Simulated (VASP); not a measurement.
# La2O3 (P-3m1) in VASP: further runs

La2O3 is run at these levels: PBE+D3(BJ), PBE+D4, r2SCAN; tasks: relaxation of cell and atoms.

Program: VASP 6.6.1. These are calculated values, not measurements. Logs are shortened: lines on timing, memory, paths and dates and some standing lists are left out, and cuts for length are marked.

### 1 The cell of the first run

Symmetry: P-3m1, No. 164, trigonal system. Conventional cell: a = 3.931 Å, b = 3.931 Å, c = 6.112 Å, α = 90.00°, β = 90.00°, γ = 120.00°. Within 3.1 Å of La (site symmetry 3m) lie 7 O at 2.36 to 2.72 Å. Within 3.2 Å of O (site symmetry 3m) lie 4 La at 2.36 to 2.44 Å and 6 O at 2.89 to 3.14 Å. Within 3.6 Å of O (site symmetry -3m) lie 6 La at 2.72 Å and 6 O at 3.14 Å.

### 2 Relaxation of cell and atoms, PBE+D3(BJ)

File INCAR:

```
SYSTEM = La2O3
ALGO     = Normal         ! electronic algorithm
EDIFF    = 1E-6           ! SCF threshold, eV
EDIFFG   = -0.01          ! ionic threshold
ENCUT    = 600            ! plane-wave cutoff, eV
GGA      = PE             ! functional
IBRION   = 2              ! ionic algorithm
ISIF     = 3              ! what is computed and relaxed
ISMEAR   = 0              ! smearing method
IVDW     = 12             ! dispersion correction
LASPH    = .TRUE.         ! aspherical terms in the spheres
LCHARG   = .FALSE.        ! write CHGCAR
LREAL    = .FALSE.        ! projectors in reciprocal space
LWAVE    = .FALSE.        ! write WAVECAR
NELM     = 80             ! most SCF steps
NSW      = 80             ! ionic steps
PREC     = Accurate       ! precision mode
SIGMA    = 0.01           ! smearing width, eV
```

File KPOINTS:

```
k-points
0
G
  6 6 4
  0 0 0
```

File POSCAR:

```
La2O3
1.0
    3.9307778800      0.0000000000      0.0000000000
   -1.9653889400      3.4041535000      0.0000000000
    0.0000000000      0.0000000000      6.1119535200
La O
2 3
Direct
    0.6666666667      0.3333333333      0.7537643200
    0.3333333333      0.6666666667      0.2462356800
    0.6666666667      0.3333333333      0.3541093500
    0.3333333333      0.6666666667      0.6458906500
    0.0000000000      0.0000000000      0.0000000000
```

Potentials or basis: VASP PAW PBE potentials, release 64 (La, O).

On the command line:

```console
$ cat potpaw_PBE.64/La/POTCAR potpaw_PBE.64/O/POTCAR > POTCAR
$ mpirun -np 1 vasp_std > vasp.out
```

OUTCAR:

```text
SYSTEM = La2O3
   EDIFF = 1E-6
   EDIFFG = -0.01
   ENCUT = 600
   GGA = PE
   IBRION = 2
   ISIF = 3
   ISMEAR = 0
   IVDW = 12
   LASPH = .TRUE.
   LREAL = .FALSE.
   NELM = 80
   NSW = 80
   PREC = Accurate
 IVDW          = 12

 ion  position               nearest neighbor table
   1  0.667  0.333  0.754-   4 2.36   4 2.36   4 2.36   3 2.44   5 2.72   5 2.72   5 2.72
   2  0.333  0.667  0.246-   3 2.36   3 2.36   3 2.36   4 2.44   5 2.72   5 2.72   5 2.72
   3  0.667  0.333  0.354-   2 2.36   2 2.36   2 2.36   1 2.44
   4  0.333  0.667  0.646-   1 2.36   1 2.36   1 2.36   2 2.44
   5  0.000  0.000  0.000-   2 2.72   1 2.72   2 2.72   1 2.72   1 2.72   2 2.72

  LATTYP: Found a hexagonal cell.
 ALAT       =     3.9307778800
 C/A-ratio  =     1.5548966913

  Lattice vectors:

 A1 = (   3.9307778800,   0.0000000000,   0.0000000000)
 A2 = (  -1.9653889400,   3.4041535000,   0.0000000000)
 A3 = (   0.0000000000,   0.0000000000,   6.1119535200)

Analysis of symmetry for initial positions (statically):
=====================================================================
 Subroutine PRICEL returns:
 Original cell was already a primitive cell.

 Routine SETGRP: Setting up the symmetry group for a
 hexagonal supercell.

 Subroutine GETGRP returns: Found 12 space group operations
 (whereof 12 operations were pure point group operations)
 out of a pool of 24 trial point group operations.

The static configuration has the point symmetry D_3d.

Analysis of symmetry for dynamics (positions and initial velocities):
=====================================================================
 Subroutine PRICEL returns:
 Original cell was already a primitive cell.

 Routine SETGRP: Setting up the symmetry group for a
 hexagonal supercell.

 Subroutine GETGRP returns: Found 12 space group operations
 (whereof 12 operations were pure point group operations)
 out of a pool of 24 trial point group operations.

The dynamic configuration has the point symmetry D_3d.

 Subroutine INISYM returns: Found 12 space group operations
 (whereof 12 operations are pure point group operations),
 and found     1 'primitive' translations

----------------------------------------------------------------------------------------

                                     Primitive cell

  volume of cell :      81.7839

  direct lattice vectors                    reciprocal lattice vectors
     3.930777880  0.000000000  0.000000000     0.254402571  0.146879393  0.000000000
    -1.965388940  3.404153500  0.000000000     0.000000000  0.293758786  0.000000000
     0.000000000  0.000000000  6.111953520     0.000000000  0.000000000  0.163613810

  length of vectors
     3.930777880  3.930777879  6.111953520     0.293758786  0.293758786  0.163613810

  position of ions in fractional coordinates (direct lattice)
     0.666666667  0.333333333  0.753764320
     0.333333333  0.666666667  0.246235680
     0.666666667  0.333333333  0.354109350
     0.333333333  0.666666667  0.645890650
     0.000000000  0.000000000  0.000000000

  ion indices of the primitive-cell ions
   primitive index   ion index
                 1           1
                 2           2
                 3           3
                 4           4
                 5           5

----------------------------------------------------------------------------------------

 KPOINTS: k-points

Automatic generation of k-mesh.
 Grid dimensions read from file:
 generate k-points for:    6    6    4

 Generating k-lattice:

  Cartesian coordinates                     Fractional coordinates (reciprocal lattice)
     0.042400429  0.024479899  0.000000000     0.166666667  0.000000000  0.000000000
     0.000000000  0.048959798  0.000000000     0.000000000  0.166666667  0.000000000
     0.000000000  0.000000000  0.040903452     0.000000000  0.000000000  0.250000000

  Length of vectors
     0.048959798  0.048959798  0.040903452

  Shift w.r.t. Gamma in fractional coordinates (k-lattice)
     0.000000000  0.000000000  0.000000000

 Subroutine IBZKPT returns following result:
 ===========================================

 Found     24 irreducible k-points:

 Following reciprocal coordinates:
            Coordinates               Weight
  0.000000  0.000000  0.000000      1.000000
  0.166667 -0.000000  0.000000      6.000000
  0.333333  0.000000  0.000000      6.000000
  0.500000  0.000000  0.000000      3.000000
  0.166667  0.166667  0.000000      6.000000
  0.333333  0.166667  0.000000     12.000000
[... 16 lines left out ...]
  0.333333  0.166667  0.500000     12.000000
  0.333333  0.333333  0.500000      2.000000
   k-points           NKPTS =     24   k-points in BZ     NKDIM =     24   number of bands    NBANDS=     24
   number of dos      NEDOS =    301   number of ions     NIONS =      5
   total plane-waves  NPLWV =  51200
   dimension x,y,z NGX =    32 NGY =   32 NGZ =   50
   dimension x,y,z NGXF=    64 NGYF=   64 NGZF=  100
   ions per type =               2   3
   NGX,Y,Z   is equivalent  to a cutoff of  13.53, 13.53, 13.60 a.u.
   NGXF,Y,Z  is equivalent  to a cutoff of  27.07, 27.07, 27.20 a.u.
 SYSTEM =  La2O3
   PREC   = accura    normal or accurate (medium, high low for compatibility)
   ISTART =      0    job   : 0-new  1-cont  2-samecut
   ICHARG =      2    charge: 1-file 2-atom 10-const
   ISPIN  =      1    spin polarized calculation?
   LNONCOLLINEAR =      F non collinear calculations
   LSORBIT =      F    spin-orbit coupling
   LASPH  =      T    aspherical Exc in radial PAW
   ENCUT  =  600.0 eV  44.10 Ry    6.64 a.u.   7.85  7.85 12.21*2*pi/ulx,y,z
   NELM   =     80;   NELMIN=  2; NELMDL= -5     # of ELM steps
   EDIFF  = 0.1E-05   stopping-criterion for ELM
   LREAL  =      F    real-space projection
   EDIFFG = -.1E-01   stopping-criterion for IOM
   NSW    =     80    number of steps for IOM
   IBRION =      2    ionic relax: 0-MD 1-quasi-New 2-CG
   NFREE  =      1    steps in history (QN), initial steepest desc. (CG)
   ISIF   =      3    stress and relaxation
   ISYM   =      2    0-nonsym 1-usesym 2-fastsym
   POTIM  = 0.5000    time-step for ionic-motion
   TEBEG  =    0.0;   TEEND  =   0.0 temperature during run
   PSTRESS=    0.0 pullay stress
   NELECT =      40.0000    total number of electrons
   NUPDOWN=      -1.0000    fix difference up-down
   EMIN   =  10.00;   EMAX   =-10.00  energy-range for DOS
   EFERMI =   0.00;   METHOD = LEGACY
   ISMEAR =     0;   SIGMA  =   0.01  broadening in eV -4-tet -1-fermi 0-gaus
   EFERMI_NEDOS =   21; number of points for ismear=-14 and -15
   IALGO  =     38    algorithm
   IMIX   =      4    mixing-type and parameters
     AMIX     =   0.40;   BMIX     =  1.00
     AMIX_MAG =   1.60;   BMIX_MAG =  1.00
  volume/ion in A,a.u.               =      16.36       110.38
  Fermi-wavevector in a.u.,A,eV,Ry     =   1.289849  2.437462 22.636161  1.663711
  Thomas-Fermi vector in A             =   2.421717
   LORBIT       =      0    0 simple, 1 ext, 2 COOP (PROOUT), +10 PAW based schemes
   GGA     = PE    functional components
   LHFCALC =     F    Hartree Fock is set to
   AEXX    =    0.0000 exact exchange contribution
   IVDW    =    12    specifies the selected vdW correction
   LEPSILON=     F    determine dielectric tensor
   LRPA    =     F    only Hartree local field effects (RPA)
 conjugate gradient relaxation of ions
 non-spin polarized calculation
 Gauss-broadening in eV      SIGMA  =   0.01
  energy-cutoff  :      600.00
  volume of cell :       81.78
 maximum number of plane-waves:      2743
   NGX = 15   NGY = 15   NGZ = 25

--------------------------------------- Ionic step        1  -------------------------------------------

 number of electron      40.0000000 magnetization

 Free energy of the ion-electron system (eV)
  ---------------------------------------------------
  ext. energy  EPLUGINS =         0.00000000
  ---------------------------------------------------
  free energy    TOTEN  =       -41.82520293 eV

  energy without entropy =      -41.82520293  energy(sigma->0) =      -41.82520293

------------------------ aborting loop because EDIFF is reached ----------------------------------------

 Edisp (eV)   -1.29313

 E8    (eV) :    -0.6289

  FORCE on cell =-STRESS in cart. coord.  units (eV):
  Direction    XX          YY          ZZ          XY          YZ          ZX
  --------------------------------------------------------------------------------------
  -------------------------------------------------------------------------------------
  Total      -0.65760    -0.65760    -0.47632     0.00000     0.00000     0.00000
  in kB     -12.88256   -12.88256    -9.33128     0.00000     0.00000     0.00000
  external pressure =      -11.70 kB  Pullay stress =        0.00 kB
[... 153 lines left out ...]
  energy  without entropy=      -43.1209738759  energy(sigma->0) =      -43.12097388

--------------------------------------- Ionic step        5  -------------------------------------------

 number of electron      40.0000000 magnetization

 Free energy of the ion-electron system (eV)
  ---------------------------------------------------
  ext. energy  EPLUGINS =         0.00000000
  ---------------------------------------------------
  free energy    TOTEN  =       -41.81589441 eV

  energy without entropy =      -41.81589441  energy(sigma->0) =      -41.81589441

 E-fermi :   6.1927     XC(G=0): -10.5169

 val. band max:        6.0629777521   @ k =   0.5000   0.0000   0.5000
 cond. band min:       9.9375998251   @ k =   0.5000   0.0000   0.0000
 fundamental gap:      3.8746220731
 Fermi energy:         6.1927147971

 k-point     1 :       0.0000    0.0000    0.0000
  band No.  band energies     occupation
      1     -23.7276      2.00000
      2     -23.4741      2.00000
      3     -10.9068      2.00000
      4      -9.6384      2.00000
      5      -9.1977      2.00000
      6      -7.1880      2.00000
[... 673 lines left out ...]
  FREE ENERGIE OF THE ION-ELECTRON SYSTEM (eV)
  ---------------------------------------------------
  free  energy   TOTEN  =       -43.1211574395 eV

  energy  without entropy=      -43.1211574395  energy(sigma->0) =      -43.12115744

 reached required accuracy - stopping structural energy minimisation
```

It took 2.4 min on 1 thread of AMD EPYC 9R45 (Zen 5), shared host; peak memory 0.23 GiB.

What came out:

```yaml
Free_energy: -43.1212 eV
Relaxed_volume: 16.21 Å³/atom
Relaxed_cell: a = 3.918 Å, b = 3.918 Å, c = 6.097 Å, α = 90.00°, β = 90.00°, γ = 120.00°
Space_group_after_relaxing_to_0.1_Å: P-3m1 (No. 164)
Energy_gained_by_relaxing: 0.6 meV/atom
Ionic_steps: 5
Pressure_after_relaxing: 0.0 GPa
Largest_force_after_relaxing: 0.008 eV/Å
Band_gap_on_the_k_mesh: 3.87 eV (least direct gap 3.98 eV)
Dispersion_energy_per_atom: -0.261 eV
```

Forces on the atoms (eV/Å):
```
La   0.000  0.000  0.007
La   0.000  0.000 -0.007
O    0.000  0.000 -0.008
O    0.000  0.000  0.008
O    0.000  0.000  0.000
```

Step by step:
```csv
step,energy change (eV),largest force (eV/Å),pressure (GPa),volume (Å³)
1,0.0000,0.0109,-1.17,81.78
2,0.0001,0.1286,1.22,80.38
3,-0.0026,0.0616,0.01,81.08
4,-0.0026,0.0601,0.00,81.10
5,-0.0028,0.0081,-0.04,81.05
```

Final structure:
```
CELL_PARAMETERS angstrom
3.91790 0.00000 0.00000
-1.95895 3.39300 0.00000
0.00000 0.00000 6.09718
ATOMIC_POSITIONS crystal
La 0.66667 0.33333 0.75418
La 0.33333 0.66667 0.24582
O 0.66667 0.33333 0.35409
O 0.33333 0.66667 0.64591
O 0.00000 0.00000 0.00000
```

Levels at points of the mesh, in eV from the valence-band top:
```
           k point  band 17  band 18  band 19  band 20  band 21  band 22  band 23  band 24
(0.00, 0.00, 0.00)    -1.67    -0.39    -0.39    -0.12     4.35     4.62     4.62     5.23
(0.50, 0.00, 0.00)    -0.73    -0.65    -0.41    -0.30     3.87     4.75     5.22     5.24
(0.00, 0.00, 0.50)    -1.00    -0.80    -0.29    -0.29     4.73     4.76     4.76     5.01
(0.50, 0.00, 0.50)    -0.94    -0.72    -0.36     0.00     4.43     4.66     5.10     5.24
```

Caveat: spin-orbit coupling is left out, which moves the levels of the heavy elements. A k mesh can miss the band edges.

### 3 Relaxation of cell and atoms, PBE+D4

File INCAR:

```
SYSTEM = La2O3
ALGO = Normal ; EDIFF = 1E-6
EDIFFG = -0.01 ; ENCUT = 600
GGA = PE ; IBRION = 2
ISIF = 3 ; ISMEAR = 0
IVDW = 13 ; LASPH = .True.
LCHARG = .False. ; LREAL = .False.
LWAVE = .False. ; NELM = 100
NSW = 80 ; PREC = Accurate
SIGMA = 0.01
```

File KPOINTS:

```
k-points
0
Gamma
  6 6 4
  0 0 0
```

POSCAR is that of step 2.

Potentials or basis: VASP PAW PBE potentials, release 64 (La, O).

On the command line:

```console
$ cat potpaw_PBE.64/La/POTCAR potpaw_PBE.64/O/POTCAR > POTCAR
$ mpirun -np 1 vasp_std > vasp.out
```

OUTCAR:

```text
SYSTEM = La2O3
   EDIFF = 1E-6
   EDIFFG = -0.01
   ENCUT = 600
   GGA = PE
   IBRION = 2
   ISIF = 3
   ISMEAR = 0
   IVDW = 13
   LASPH = .True.
   LREAL = .False.
   NELM = 100
   NSW = 80
   PREC = Accurate

 ion  position               nearest neighbor table
   1  0.667  0.333  0.754-   4 2.36   4 2.36   4 2.36   3 2.44   5 2.72   5 2.72   5 2.72
   2  0.333  0.667  0.246-   3 2.36   3 2.36   3 2.36   4 2.44   5 2.72   5 2.72   5 2.72
   3  0.667  0.333  0.354-   2 2.36   2 2.36   2 2.36   1 2.44
   4  0.333  0.667  0.646-   1 2.36   1 2.36   1 2.36   2 2.44
   5  0.000  0.000  0.000-   2 2.72   1 2.72   2 2.72   1 2.72   1 2.72   2 2.72

  LATTYP: Found a hexagonal cell.
 ALAT       =     3.9307778800
 C/A-ratio  =     1.5548966913

  Lattice vectors:

 A1 = (   3.9307778800,   0.0000000000,   0.0000000000)
 A2 = (  -1.9653889400,   3.4041535000,   0.0000000000)
 A3 = (   0.0000000000,   0.0000000000,   6.1119535200)

Analysis of symmetry for initial positions (statically):
=====================================================================
 Subroutine PRICEL returns:
 Original cell was already a primitive cell.

 Routine SETGRP: Setting up the symmetry group for a
 hexagonal supercell.

 Subroutine GETGRP returns: Found 12 space group operations
 (whereof 12 operations were pure point group operations)
 out of a pool of 24 trial point group operations.

[... 144 lines left out ...]
   GGA     = PE    functional components
   LHFCALC =     F    Hartree Fock is set to
   AEXX    =    0.0000 exact exchange contribution
   IVDW    =    13    specifies the selected vdW correction
   LEPSILON=     F    determine dielectric tensor
   LRPA    =     F    only Hartree local field effects (RPA)
 conjugate gradient relaxation of ions
 non-spin polarized calculation
 Gauss-broadening in eV      SIGMA  =   0.01
  energy-cutoff  :      600.00
  volume of cell :       81.78
 maximum number of plane-waves:      2743
   NGX = 15   NGY = 15   NGZ = 25

--------------------------------------- Ionic step        1  -------------------------------------------

 number of electron      40.0000000 magnetization

 Free energy of the ion-electron system (eV)
  ---------------------------------------------------
  ext. energy  EPLUGINS =         0.00000000
  ---------------------------------------------------
  free energy    TOTEN  =       -41.82520293 eV

  energy without entropy =      -41.82520293  energy(sigma->0) =      -41.82520293

------------------------ aborting loop because EDIFF is reached ----------------------------------------

  DFT-D4 for vdW energy calculation

  Edisp (eV):   -1.29768
[... 163 lines left out ...]
--------------------------------------- Ionic step        5  -------------------------------------------

 number of electron      40.0000000 magnetization

 Free energy of the ion-electron system (eV)
  ---------------------------------------------------
  ext. energy  EPLUGINS =         0.00000000
  ---------------------------------------------------
  free energy    TOTEN  =       -41.81404850 eV

  energy without entropy =      -41.81404850  energy(sigma->0) =      -41.81404850

 E-fermi :   6.2112     XC(G=0): -10.5225

 val. band max:        6.0780177203   @ k =   0.5000   0.0000   0.5000
 cond. band min:       9.9552848930   @ k =   0.5000   0.0000   0.0000
 fundamental gap:      3.8772671727
 Fermi energy:         6.2111566975

 k-point     1 :       0.0000    0.0000    0.0000
  band No.  band energies     occupation
      1     -23.7101      2.00000
      2     -23.4555      2.00000
      3     -10.9017      2.00000
      4      -9.6365      2.00000
      5      -9.1829      2.00000
      6      -7.1705      2.00000
[... 673 lines left out ...]
  FREE ENERGIE OF THE ION-ELECTRON SYSTEM (eV)
  ---------------------------------------------------
  free  energy   TOTEN  =       -43.1266989615 eV

  energy  without entropy=      -43.1266989615  energy(sigma->0) =      -43.12669896

 reached required accuracy - stopping structural energy minimisation
```

OSZICAR:

```text
N       E                     dE             d eps       ncg     rms          rms(c)
DAV:   1     0.493355967386E+03    0.49336E+03   -0.17153E+04  1168   0.284E+03
DAV:   2     0.104045355558E+03   -0.38931E+03   -0.38340E+03  1680   0.417E+02
DAV:   3    -0.269566942954E+02   -0.13100E+03   -0.12823E+03  2152   0.235E+02
[... 44 lines left out ...]
       N       E                     dE             d eps       ncg     rms          rms(c)
DAV:   1    -0.418140289112E+02    0.40680E-03   -0.22287E-02  1824   0.124E+00    0.619E-02
DAV:   2    -0.418140590207E+02   -0.30109E-04   -0.12814E-03  1840   0.291E-01    0.298E-02
DAV:   3    -0.418140492831E+02    0.97376E-05   -0.14917E-04  2216   0.125E-01    0.145E-02
DAV:   4    -0.418140476918E+02    0.15913E-05   -0.19643E-05  2064   0.413E-02    0.694E-03
DAV:   5    -0.418140484988E+02   -0.80699E-06   -0.78420E-06  1632   0.229E-02
   5 F= -.43126699E+02 E0= -.43126699E+02  d E =-.119587E-03
```

CONTCAR:

```text
La2O3
   1.00000000000000
     3.9155492322994716    0.0000000000000000    0.0000000000000000
    -1.9577746161497358    3.3909651042343536   -0.0000000000000000
     0.0000000000000000    0.0000000000000000    6.0970604270698319
  La              O
     2     3
Direct
     0.6666666667000030    0.3333333332999970    0.7539140745292863
     0.3333333332999970    0.6666666667000030    0.2460859254707137
     0.6666666667000030    0.3333333332999970    0.3540237861456157
     0.3333333332999970    0.6666666667000030    0.6459762138543842
     0.0000000000000000    1.0000000000000000    0.0000000000000000

  0.00000000E+00  0.00000000E+00  0.00000000E+00
  0.00000000E+00  0.00000000E+00  0.00000000E+00
  0.00000000E+00  0.00000000E+00  0.00000000E+00
  0.00000000E+00  0.00000000E+00  0.00000000E+00
  0.00000000E+00  0.00000000E+00  0.00000000E+00
```

Run time: 2.3 min. Hardware: 1 thread of AMD EPYC 9R45 (Zen 5), shared host; peak memory 0.22 GiB.

Results:

```yaml
Free_energy: -43.1267 eV
Relaxed_volume: 16.19 Å³/atom
Relaxed_cell: a = 3.916 Å, b = 3.916 Å, c = 6.097 Å, α = 90.00°, β = 90.00°, γ = 120.00°
Space_group_after_relaxing_to_0.1_Å: P-3m1 (No. 164)
Energy_gained_by_relaxing: 0.8 meV/atom
Ionic_steps: 5
Pressure_after_relaxing: 0.0 GPa
Largest_force_after_relaxing: 0.007 eV/Å
Band_gap_on_the_k_mesh: 3.88 eV (least direct gap 3.97 eV)
Dispersion_energy_per_atom: -0.263 eV
```

Forces on the atoms (eV/Å):
```
La   0.000  0.000  0.006
La   0.000  0.000 -0.006
O    0.000  0.000 -0.007
O    0.000  0.000  0.007
O    0.000  0.000  0.000
```

Step by step:
```tsv
step	energy change (eV)	largest force (eV/Å)	pressure (GPa)	volume (Å³)
1	0.0000	0.0467	-1.39	81.78
2	0.0006	0.1552	1.51	80.12
3	-0.0037	0.0490	-0.01	80.98
4	-0.0037	0.0461	-0.02	80.99
5	-0.0038	0.0072	-0.04	80.95
```

Final structure:
```xyz
5
Lattice="3.9155 0.0000 0.0000 -1.9578 3.3910 0.0000 0.0000 0.0000 6.0971" Properties=species:S:1:pos:R:3 pbc="T T T"
La    1.9578    1.1303    4.5967
La    0.0000    2.2606    1.5004
O     1.9578    1.1303    2.1585
O     0.0000    2.2606    3.9386
O    -1.9578    3.3910    0.0000
```

Caveat: spin-orbit coupling is left out, which moves the levels of the heavy elements.

(Continued in part 2 of 2.)
